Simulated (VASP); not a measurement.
The system is AlCr2C.

```
Al Cr C
1.0
     2.82510    0.00000    0.00000
    -1.41255    2.44661    0.00000
     0.00000    0.00000   12.60137
Al Cr C
2 4 2
Direct
  0.66667 0.33333 0.25000
  0.33333 0.66667 0.75000
  0.33333 0.66667 0.41494
  0.66667 0.33333 0.91494
  0.66667 0.33333 0.58506
  0.33333 0.66667 0.08506
  0.00000 0.00000 0.50000
  0.00000 0.00000 0.00000
```

| Property | Result |
| --- | --- |
| Program | VASP 6.6.1 |
| Task | relaxation of cell and atoms |
| Functional | PBE |
| Potentials or basis | VASP PAW PBE potentials, release 64 (Al, Cr_pv, C) |
| Cutoff | 600 eV |
| k mesh | 15 × 15 × 4 |
| Occupations | gaussian, width 0.1 eV |
| Spin | no spin polarisation |

At the start: pressure 3.7 GPa; volume 10.89 Å³/atom.

Where does the relaxation end?

Over 7 steps the energy falls by 2.3 meV/atom and the volume is 11.09 Å³/atom (+1.9 %); space group P6_3/mmc (No. 194, to 0.1 Å) before and after.

The path:
```tsv
step	energy change (eV)	largest force (eV/Å)	pressure (GPa)	volume (Å³)
1	0.0000	0.0000	3.66	87.10
2	0.0095	0.3780	-4.35	90.27
3	-0.0154	0.1709	-0.01	88.48
4	-0.0183	0.0253	0.00	88.70
5	-0.0184	0.0004	0.00	88.74
6	-0.0184	0.0033	0.00	88.74
7	-0.0184	0.0008	-0.02	88.75
```

Final structure:
```yaml
crystal:
  lattice:
    - [2.84168, 0.00000, 0.00000]
    - [-1.42084, 2.46096, 0.00000]
    - [0.00000, 0.00000, 12.69017]
  atoms:
    - { symbol: Al, position: [0.66667, 0.33333, 0.25000] }
    - { symbol: Al, position: [0.33333, 0.66667, 0.75000] }
    - { symbol: Cr, position: [0.33333, 0.66667, 0.41562] }
    - { symbol: Cr, position: [0.66667, 0.33333, 0.91562] }
    - { symbol: Cr, position: [0.66667, 0.33333, 0.58438] }
    - { symbol: Cr, position: [0.33333, 0.66667, 0.08438] }
    - { symbol: C, position: [0.00000, 0.00000, 0.50000] }
    - { symbol: C, position: [0.00000, 0.00000, 0.00000] }
```

Caveat: the run has no spin polarisation.

Cost: the PBE cell relaxation behind this (8 atoms in its input) took 26 min of wall time on one MPI rank of Intel Xeon Platinum 8275CL (Skylake/Cascade Lake). The command was `mpirun -np 1 vasp_std > vasp.out`. The host was shared, so the time is rough.
